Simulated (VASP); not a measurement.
A run of VASP 6.6.1 is set up as follows.

POSCAR

```
Cu2O
1.0
    4.2460802982      0.0000000000      0.0000000000
    0.0000000000      4.2460802982      0.0000000000
    0.0000000000      0.0000000000      4.2460802982
Cu O
4 2
Direct
    0.2500000000      0.2500000000      0.7500000000
    0.7500000000      0.2500000000      0.2500000000
    0.2500000000      0.7500000000      0.2500000000
    0.7500000000      0.7500000000      0.7500000000
    0.5000000000      0.5000000000      0.5000000000
    0.0000000000      0.0000000000      0.0000000000
```

Contents of INCAR.step1:

```
PREC = Accurate
ENCUT = 520
EDIFF = 1E-5
ISMEAR = 0
SIGMA = 0.01
LREAL = F
LASPH = T
NELM = 120
ALGO = Normal
ISIF = 2
LWAVE = T
LCHARG = F
GGA = PE
NBANDS = 37
GGA_COMPAT = F
KPAR = 4
```

INCAR.step2

```
PREC = Accurate
ENCUT = 520
EDIFF = 1E-6
ISMEAR = 0
SIGMA = 0.01
LREAL = F
LASPH = T
NELM = 120
ALGO = Normal
ISIF = 2
LWAVE = F
LCHARG = F
GGA = PE
LHFCALC = T
HFSCREEN = 0.2079
PRECFOCK = Normal
ISTART = 1
NBANDS = 37
GGA_COMPAT = F
KPAR = 4
```

KPOINTS

```
Automatic mesh
0
Gamma
  4 4 4
```

Potentials or basis: VASP PAW PBE potentials, release 64 (Cu, O).

The run is started by

```sh
$ cat potpaw_PBE.64/Cu/POTCAR potpaw_PBE.64/O/POTCAR > POTCAR
$ cp INCAR.step1 INCAR
$ mpirun -np 4 vasp_std > vasp.out
$ cp INCAR.step2 INCAR
$ mpirun -np 4 vasp_std > vasp.out
```

Estimate the band gap on the k mesh.

2.05 eV.

What does it give for the pressure?

3.9 GPa.

Caveat: the cell stands under pressure; the PAW data sets were made with another functional, which shifts forces and pressure a little.

Timing: the HSE06 single point behind this (6 atoms in its input) took 36 min on 4 MPI ranks of AMD EPYC 7R43 (Zen 3). The host was shared with other jobs.
